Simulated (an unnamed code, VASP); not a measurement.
# One calculation of C, two programs

```
C
1.0
     2.27338   -2.68957    0.00000
     2.27338    2.68957    0.00000
     0.00000    0.00000    3.01861
C
6
Cartesian
  1.1367 0.0000 0.0000
  3.4101 0.0000 0.0000
  2.2734 -0.5584 2.1304
  2.2734 2.1311 0.8882
  2.2734 0.5584 0.8882
  2.2734 -2.1311 2.1304
```

Alike in both runs: task relaxation of cell and atoms; functional PBE; k mesh 8 × 8 × 10; occupations gaussian, width 0.02 eV; no spin polarisation.

```csv
,VASP,unnamed code
version,VASP 6.6.1,unnamed code
potentials or method,"VASP PAW PBE potentials, release 64 (C)","scalar-relativistic, plane waves, PAW"
plane-wave cutoff (eV),600,420
valence electrons in the cell,24,24
```

The unnamed code gave:

```
gap on the k mesh at the Fermi level, each at its own relaxed structure (eV)  : 1.16
relaxed volume (Å³/atom)                                                      : 6.16
relaxed length of the cell vector where the two differ most in proportion (Å) : 3.523
```

Task: Estimate VASP's values.

Result: gap on the k mesh at the Fermi level, each at its own relaxed structure (eV): 1.15; relaxed volume (Å³/atom): 6.16; relaxed length of the cell vector where the two differ most in proportion (Å): 3.523.

Run times:

|  | VASP | unnamed code |
| --- | --- | --- |
| wall time | not given | 22 s |
| run on | 1 core | 1 thread |
| processor | Intel Xeon Platinum 8375C (Ice Lake) | Arm Neoverse V1 |
| launch command | `mpirun -np 1 vasp_std > vasp.out` | `dft run input.yaml --threads 1 --pin off --max-ram 2560MiB --backend cpu --events-out ev --progress --plain --runs-dir out` |

Each time is that of a single run on a shared host, so it is rough. The unnamed code's time covers its whole relaxation, of 4 steps. The unnamed code was a development build. These times show the scale of the cost.
